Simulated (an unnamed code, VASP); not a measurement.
# MoS2: VASP beside the unnamed code

```
S Mo
1.0
     3.18997    0.00000    0.00000
    -1.59498    2.76259    0.00000
     0.00000    0.00000   25.72000
S Mo
2 1
Direct
  0.66667 0.33333 0.29840
  0.66667 0.33333 0.41730
  0.33333 0.66667 0.35786
```

Alike in both runs: task single point; functional LDA; k mesh 12 × 12 × 1; occupations gaussian, width 0.04 eV; no spin polarisation.

```csv
,VASP,unnamed code
version,VASP 6.6.1,unnamed code
potentials or method,"VASP PAW LDA potentials, release 64 (S, Mo_sv), cutoff 400 eV","scalar-relativistic, plane waves, PAW"
valence electrons in the cell,26,26
```

VASP gave:

| Item | Value |
| --- | --- |
| gap on the k mesh at the Fermi level (eV) | 1.41 |
| least direct gap on the mesh (eV) | 1.61 |
| rms of the force components (eV/Å) | 0.008 |

Question: Which values does the unnamed code return?

Answer: gap on the k mesh at the Fermi level (eV): 1.40; least direct gap on the mesh (eV): 1.60; rms of the force components (eV/Å): 0.005.

LDA's correlation is that of Perdew and Zunger in VASP and of Perdew and Wang (1992) in the unnamed code. The unnamed code's warnings: xc potential rough in thin density.

How long it took:

- unnamed code: 7.9 s of wall time on 2 threads of an Intel Xeon Platinum 8175M (Skylake/Cascade Lake), started by `dft run input.yaml --threads 2 --pin off --max-ram 5120MiB --backend cpu --events-out ev --progress --plain --runs-dir out`.

Each time is that of a single run on a host shared with other jobs, which can slow it. A time includes anything else that the run computed. The unnamed code was a development build.
